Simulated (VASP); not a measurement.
Set up this calculation in VASP 6.6.1, as the native input.

```
Task                   : single point
Functional             : PBE
Potentials or basis    : VASP PAW PBE potentials, release 64 (Pb_d, Cl, Cs_sv)
Cutoff                 : 520 eV
k mesh                 : 6 × 6 × 6
Occupations            : fermi-dirac, width 0.1 eV
Spin                   : non-collinear spin, zero start, spin-orbit coupling
Starting moments       : [[0.0, 0.0, 0.0], [0.0, 0.0, 0.0], [0.0, 0.0, 0.0], [0.0, 0.0, 0.0], [0.0, 0.0, 0.0]] μB
Dipole correction      : no
Further INCAR settings : ALGO = Normal; EDIFF = 1e-07; NBANDS = 59
```

The structure of CsPbCl3 lies in POSCAR:

```
CsPbCl3
1.0
    5.0397449162      0.0000000000      0.0000000000
    0.0000000000      5.0397449162      0.0000000000
    0.0000000000      0.0000000000      5.0397449162
Pb Cl Cs
1 3 1
Direct
    0.5000000000      0.5000000000      0.5000000000
    0.0000000000      0.5000000000      0.5000000000
    0.5000000000      0.0000000000      0.5000000000
    0.5000000000      0.5000000000      0.0000000000
    0.0000000000      0.0000000000      0.0000000000
```

One way to write it, as run:

INCAR

```
ALGO = Normal ; EDIFF = 1E-7
ENCUT = 520 ; GGA = PE
GGA_COMPAT = False ; ISIF = 2
ISMEAR = -1 ; LASPH = True
LCHARG = True ; LNONCOLLINEAR = True
LORBIT = 11 ; LORBMOM = True
LREAL = False ; LSORBIT = True
LVHAR = True ; LWAVE = False
MAGMOM = 0 0 0 0 0 0 0 0 0 0 0 0 0 0 0 ; NBANDS = 59
NELM = 150 ; PREC = Accurate
SIGMA = 0.1
```

KPOINTS

```
k-points
0
Gamma
  6 6 6
```

Potentials or basis: VASP PAW PBE potentials, release 64 (Pb_d, Cl, Cs_sv).

Run with:

```bash
$ cat potpaw_PBE.64/Pb_d/POTCAR potpaw_PBE.64/Cl/POTCAR potpaw_PBE.64/Cs_sv/POTCAR > POTCAR
$ mpirun -np 1 vasp_ncl > vasp.out
```

Results of the run:

```json
{"Pressure": "20.1 GPa", "Net moment": "0.00 μB per cell", "Valence electrons inside the program's atomic spheres": "Pb 12.19; Cl 5.20; Cs 6.58"}
```

Caveat: the cell stands under pressure.

It took 14 min on 1 thread of Intel(R) Xeon(R) Processor (Emerald Rapids), on a shared host, peak memory 0.62 GiB.
